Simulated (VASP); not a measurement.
Input of a VASP 6.6.1 run:

The input INCAR:

```
SYSTEM = SiC
PREC = Accurate ; ENCUT = 520
EDIFF = 1E-6 ; ISMEAR = 0
SIGMA = 0.02 ; LREAL = .False.
LASPH = .True. ; NELM = 120
ALGO = Normal ; ISIF = 2
LWAVE = .False. ; LCHARG = .False.
LDIPOL = .True. ; IDIPOL = 3
DIPOL = 0.5 0.5 0.500 ; GGA = PE
IVDW = 12 ; NBANDS = 11
GGA_COMPAT = .False. ; NELMDL = -8
```

Contents of KPOINTS:

```
Automatic mesh
0
Gamma
  9 9 1
  0 0 0
```

File POSCAR:

```
SiC
1.0
    3.0160000000      0.0000000000      0.0000000000
   -1.5080000000      2.6119326178      0.0000000000
    0.0000000000      0.0000000000     28.0000000000
C Si
1 1
Direct
    0.3333333333      0.6666666667      0.5051071429
    0.6666666667      0.3333333333      0.4948928571
```

Potentials or basis: VASP PAW PBE potentials, release 64 (C, Si).

Command:

```sh
$ cat potpaw_PBE.64/C/POTCAR potpaw_PBE.64/Si/POTCAR > POTCAR
$ mpirun -np 1 vasp_std > vasp.out
```

Predict the dispersion energy per atom.

-0.128 eV.

Predict the band gap on the k mesh.

2.23 eV (least direct gap 2.29 eV).

Predict the largest force.

1.447 eV/Å.

Forces in eV/Å, atoms in the order of the input:
```
C    0.000  0.000 -1.447
Si   0.000  0.000  1.447
```

Time and hardware: the PBE+D3(BJ) single point behind this (2 atoms in its input) took 38 s of wall time on one MPI rank of Intel Xeon Platinum 8559C (Emerald Rapids). The host was shared with other jobs, which can slow a run.
